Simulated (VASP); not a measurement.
# Zr2TaGe2: single point with PBE

Zr2TaGe2:

```
Zr Ta Ge
1.0
     4.07299    0.00000    0.00000
    -2.03650    3.52732    0.00000
     0.00000    0.00000    7.15906
Zr Ta Ge
2 1 2
Direct
  0.33333 0.66667 0.64665
  0.66667 0.33333 0.35335
  0.00000 0.00000 0.00000
  0.33333 0.66667 0.18387
  0.66667 0.33333 0.81613
```

The cell was generated, and may not be a known phase.

```
Program             : VASP 6.6.1
Task                : single point
Functional          : PBE
Potentials or basis : VASP PAW PBE potentials, release 64 (Zr_sv, Ta_pv, Ge_d)
Cutoff              : 620 eV
k mesh              : 6 × 6 × 4
Occupations         : gaussian, width 0.1 eV
Spin                : no spin polarisation
```

```yaml
Pressure: -0.1 GPa
Largest_force: 0.013 eV/Å
Band_gap_on_the_k_mesh: zero (an odd number of electrons rules out a gap without spin polarisation)
```

Forces in eV/Å, atoms in the order of the input:
```
Zr   0.000  0.000 -0.013
Zr   0.000  0.000  0.013
Ta   0.000  0.000  0.000
Ge   0.000  0.000 -0.011
Ge   0.000  0.000  0.011
```

Stress tensor (GPa, compression positive):
```
-0.20  0.00  0.00
 0.00 -0.20  0.00
 0.00  0.00 -0.02
```

Levels at points of the mesh, in eV from the Fermi level:
| k point | band 27 | band 28 | band 29 | band 30 | band 31 | band 32 | band 33 | band 34 | band 35 | band 36 |
| --- | --- | --- | --- | --- | --- | --- | --- | --- | --- | --- |
| (0.00, 0.00, 0.00) | -1.79 | -1.79 | -1.62 | -1.27 | -1.27 | 0.29 | 1.29 | 1.29 | 1.89 | 1.89 |
| (0.50, 0.00, 0.00) | -2.55 | -2.26 | -2.02 | -1.85 | -0.93 | 0.76 | 0.78 | 1.01 | 1.24 | 1.82 |
| (0.00, 0.00, 0.50) | -2.00 | -1.12 | -1.12 | -0.69 | -0.69 | 0.06 | 0.06 | 0.16 | 0.45 | 0.45 |
| (0.50, 0.00, 0.50) | -2.58 | -2.34 | -1.85 | -1.22 | -0.83 | 0.18 | 0.86 | 1.40 | 1.62 | 1.70 |

It took 37 s on 4 MPI ranks on AMD EPYC 9R45 96-Core Processor (Zen 5), on a shared host, peak memory 0.42 GiB a rank.

Caveat: spin-orbit coupling is left out, which moves the levels of the heavy elements.
